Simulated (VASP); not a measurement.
A run of VASP 6.6.1 is set up as follows.

INCAR

```
SYSTEM = Lu
  PREC = Accurate
  ENCUT = 520
  EDIFF = 1E-6
  ISMEAR = -1
  SIGMA = 0.1
  LREAL = .False.
  LASPH = .True.
  NELM = 80
  ALGO = Normal
  ISIF = 2
  LWAVE = .False.
  LCHARG = .True.
  GGA = RP
  LELF = .True.
  LVHAR = .True.
  NBANDS = 32
```

Contents of KPOINTS:

```
regular mesh
0
Gamma
  17 17 9
  0 0 0
```

POSCAR

```
Lu
1.0
    3.5561411594      0.0000000000      0.0000000000
   -1.7780705797      3.0797085835      0.0000000000
    0.0000000000      0.0000000000      5.5793092897
Lu
2
Direct
    0.3333333333      0.6666666667      0.2500000000
    0.6666666667      0.3333333333      0.7500000000
```

Potentials or basis: VASP PAW PBE potentials, release 64 (Lu).

The run is started by

```console
$ cat potpaw_PBE.64/Lu/POTCAR > POTCAR
$ mpirun -np 1 vasp_std > vasp.out
```

**Question.** What does it give for the pressure?

**Answer.** 0.1 GPa.

**Question.** Predict the band gap on the k mesh.

**Answer.** Zero (bands 25 and 26 overlap by 1.56 eV).

Caveat: the PAW data sets were made with another functional, which shifts forces and pressure a little; spin-orbit coupling is left out, which moves the levels of the heavy elements.

The RPBE single point behind this (2 atoms in its input) took 5.1 min on one MPI rank of Intel Xeon Platinum 8259CL (Skylake/Cascade Lake). The host was shared with other jobs.
